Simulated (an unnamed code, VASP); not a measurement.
Hg: VASP beside the unnamed code

File INCAR:

```
SYSTEM = Hg
ALGO     = Normal         ! electronic algorithm
EDIFF    = 1E-7           ! SCF threshold, eV
EDIFFG   = -0.04          ! ionic threshold
ENCUT    = 500            ! plane-wave cutoff, eV
GGA      = PE             ! functional
GGA_COMPAT= .FALSE.      
IBRION   = 2              ! ionic algorithm
ISIF     = 3              ! what is computed and relaxed
ISMEAR   = 0              ! smearing method
LASPH    = .TRUE.         ! aspherical terms in the spheres
LCHARG   = .FALSE.        ! write CHGCAR
LREAL    = .FALSE.        ! projectors in reciprocal space
LWAVE    = .FALSE.        ! write WAVECAR
NELM     = 120            ! most SCF steps
NELMIN   = 4            
NSW      = 90             ! ionic steps
PREC     = Accurate       ! precision mode
SIGMA    = 0.1            ! smearing width, eV
```

The input KPOINTS:

```
k-points
0
G
  6 4 4
  0 0 0
```

Contents of POSCAR:

```
Hg
1.0
    3.4257283800      0.0000000000      0.0000000000
    0.0000000000      4.4382743200      0.0000000000
    0.0000000000      0.0000000000      6.0632311100
Hg
2
Direct
    0.0000000000      0.0000000000      0.4540547200
    0.5000000000      0.5000000000      0.5459452800
```

Input for the unnamed code:

```yaml
crystal:
  lattice:
    - [3.42572838, 0.0, 0.0]
    - [0.0, 4.43827432, 0.0]
    - [0.0, 0.0, 6.06323111]
  atoms:
    - { symbol: Hg, position: [0.0, 0.0, 0.45405472] }
    - { symbol: Hg, position: [0.5, 0.5, 0.54594528] }
basis:
  ecutwfc: 420
kpoints:
  mp_grid: { grid: [6, 4, 4] }
hamiltonian:
  xc: pbe
scf:
  occupations: { method: gaussian, width: 0.1 }
  lower_state_search: "off"
output:
  forces: true
  stress: true
  eigenvalues: true
relax:
  adjacent_minimum: "off"
  f_tol: 0.04
  max_steps: 70
  cell: { stress_tol: 0.4 }
```

Alike in both runs: task relaxation of cell and atoms; functional PBE; k mesh 6 × 4 × 4; occupations gaussian, width 0.1 eV; no spin polarisation.

|  | VASP | unnamed code |
| --- | --- | --- |
| version | VASP 6.6.1 | unnamed code |
| potentials or method | VASP PAW PBE potentials, release 64 (Hg) | scalar-relativistic, plane waves, PAW |
| plane-wave cutoff (eV) | 500 | 420 |
| valence electrons in the cell | 24 | 40 |

|  | VASP | unnamed code | unnamed code less VASP |
| --- | --- | --- | --- |
| gap on the k mesh at the Fermi level, each at its own relaxed structure (eV) | none | none | - |
| relaxed volume (Å³/atom) | 27.59 | 31.03 | +3.446 |
| relaxed length of the cell vector where the two differ most in proportion (Å) | 3.467 | 3.967 | +0.4999 |

A gap of «none» marks a metal or a gap that the smearing closes. One of these differences is far larger than is usual between the two programs; its cause wasn't traced. VASP's potentials hold 24 valence electrons a cell and the unnamed code's 40, so a difference there can come from the potentials and not from the codes.

Neither program's run includes spin-orbit coupling. Noted on VASP's run: the volume moved by over 15 %.

Time and hardware:

- unnamed code: 132 s of wall time on 1 thread of an Intel Xeon at 2.5 GHz (Skylake/Cascade Lake), started by `dft run input.yaml --threads 1 --pin off --max-ram 2560MiB --backend cpu --events-out ev --progress --plain --runs-dir out`.

Each time is that of a single run on a host shared with other jobs, which can slow it. The unnamed code's time covers its whole relaxation, of 17 steps. The unnamed code was a development build.
